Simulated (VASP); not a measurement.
A run of VASP 6.6.1:

File POSCAR:

```
MoS2
1.0
    3.1690000000      0.0000000000      0.0000000000
   -1.5845000000      2.7444345046      0.0000000000
    0.0000000000      0.0000000000     12.3240000000
Mo S
2 4
Direct
    0.3333333333      0.6666666667      0.2500000000
    0.6666666667      0.3333333333      0.7500000000
    0.3333333333      0.6666666667      0.6230000000
    0.6666666667      0.3333333333      0.1230000000
    0.3333333333      0.6666666667      0.8770000000
    0.6666666667      0.3333333333      0.3770000000
```

INCAR.step1

```
SYSTEM = MoS2
ALGO = Normal ; EDIFF = 1E-4
ENCUT = 600 ; GGA = PE
ISMEAR = 0 ; LASPH = .TRUE.
LCHARG = .FALSE. ; LREAL = .FALSE.
LWAVE = .TRUE. ; NELM = 80
PREC = Accurate ; SIGMA = 0.1
```

Contents of INCAR.step2:

```
SYSTEM = MoS2
ALGO = Normal ; EDIFF = 1E-6
EDIFFG = -0.05 ; ENCUT = 600
IBRION = 2 ; ISIF = 3
ISMEAR = 0 ; ISTART = 1
IVDW = 12 ; LASPH = .TRUE.
LCHARG = .FALSE. ; LMIXTAU = .TRUE.
LREAL = .FALSE. ; LWAVE = .FALSE.
METAGGA = R2SCAN ; NELM = 80
NSW = 80 ; PREC = Accurate
PSTRESS = 137.0 ; SIGMA = 0.1
VDW_A1 = 0.49484001 ; VDW_A2 = 5.73083694
VDW_S6 = 1.0 ; VDW_S8 = 0.78981345
```

Contents of KPOINTS:

```
k-points
0
G
  9 9 2
  0 0 0
```

Potentials or basis: VASP PAW PBE potentials, release 64 (Mo_sv, S).

Run with:

```console
$ cat potpaw_PBE.64/Mo_sv/POTCAR potpaw_PBE.64/S/POTCAR > POTCAR
$ cp INCAR.step1 INCAR
$ mpirun -np 1 vasp_std > vasp.out
$ cp INCAR.step2 INCAR
$ mpirun -np 1 vasp_std > vasp.out
```

Hardware: 1 thread of Intel(R) Xeon(R) 6975P-C (Granite Rapids) (shared host).

Problem. How long does it take, and how much memory?

Solution. It took 35 min on 1 thread of Intel(R) Xeon(R) 6975P-C (Granite Rapids), with other jobs on the host, peak memory 0.35 GiB. Counts: k points 24, ion steps 12.
